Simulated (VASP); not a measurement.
Input of a VASP 6.6.1 run:

Contents of INCAR:

```
ALGO = Normal
EDIFF = 1E-7
ENCUT = 520
GGA = PE
ISIF = 2
ISMEAR = -1
ISPIN = 2
LASPH = True
LCHARG = False
LORBIT = 11
LREAL = Auto
LWAVE = False
MAGMOM = 0 0 0 0 0 0 0 0 0 0 0 0 0 0 0 0 0
NBANDS = 52
NELM = 150
PREC = Accurate
SIGMA = 0.05
```

File KPOINTS:

```
k-points
0
Gamma
  2 2 2
```

POSCAR

```
LiSi16
1.0
    0.0000000000      5.4300000000      5.4300000000
    5.4300000000      0.0000000000      5.4300000000
    5.4300000000      5.4300000000      0.0000000000
Si Li
16 1
Direct
   -0.0078913444     -0.0365469613      0.0150552486
    0.1387753223      0.0894751381      0.1615377532
   -0.0019152855      0.0058931860      0.5093554328
    0.1183609576      0.1129097606      0.6476058932
    0.0122467772      0.4678821363      0.0259300184
    0.1518416206      0.5954327808      0.1266666667
    0.0013904236      0.4865285451      0.5035819521
    0.0812799263      0.6341160221      0.6488489871
    0.5400184162      0.0017495396     -0.0303130755
    0.6400920810      0.1281952118      0.1150460405
    0.4856721915      0.0388950276      0.4688581952
    0.6070718232      0.1653959484      0.6058747698
    0.5197974217      0.5062799263     -0.0179189687
    0.6489502762      0.6304788214      0.0996316759
    0.4474309392      0.5240607735      0.5155156538
    0.6245303867      0.6428729282      0.5981952118
    0.3578637201      0.9072744015      0.8706077348
```

Potentials or basis: VASP PAW PBE potentials, release 64 (Si, Li_sv).

The run is started by

```console
$ cat potpaw_PBE.64/Si/POTCAR potpaw_PBE.64/Li_sv/POTCAR > POTCAR
$ mpirun -np 1 vasp_std > vasp.out
```

Task: What does it give for the largest force?

Result: 2.823 eV/Å.

Task: What does it give for the net moment?

Result: 0.00 μB per cell.

Forces on the atoms (eV/Å):
```
Si   0.803  1.124  0.747
Si  -2.040 -1.499  1.248
Si   1.158  0.071 -1.739
Si  -0.017 -0.765  0.462
Si  -0.712 -0.391  0.172
Si   0.426  0.069 -0.483
Si   0.394 -0.270  0.089
Si  -0.058  0.428 -0.254
Si   1.265  0.145 -0.553
Si  -0.076 -1.505  0.208
Si   0.202  1.650 -0.774
Si  -1.187  0.528  0.024
Si  -0.916  0.077  0.157
Si   1.365  0.743 -1.282
Si  -0.680 -0.390  2.091
Si   0.435 -0.306 -0.315
Li  -0.362  0.292  0.201
```

Caveat: the k points lie up to 0.50 Å⁻¹ apart; no moment was typed at the start, so none could form.

Time and hardware: the PBE single point behind this (17 atoms in its input) needed 10 min on one MPI rank of Intel Xeon Platinum 8375C (Ice Lake). The host was shared with other jobs, which can slow a run.
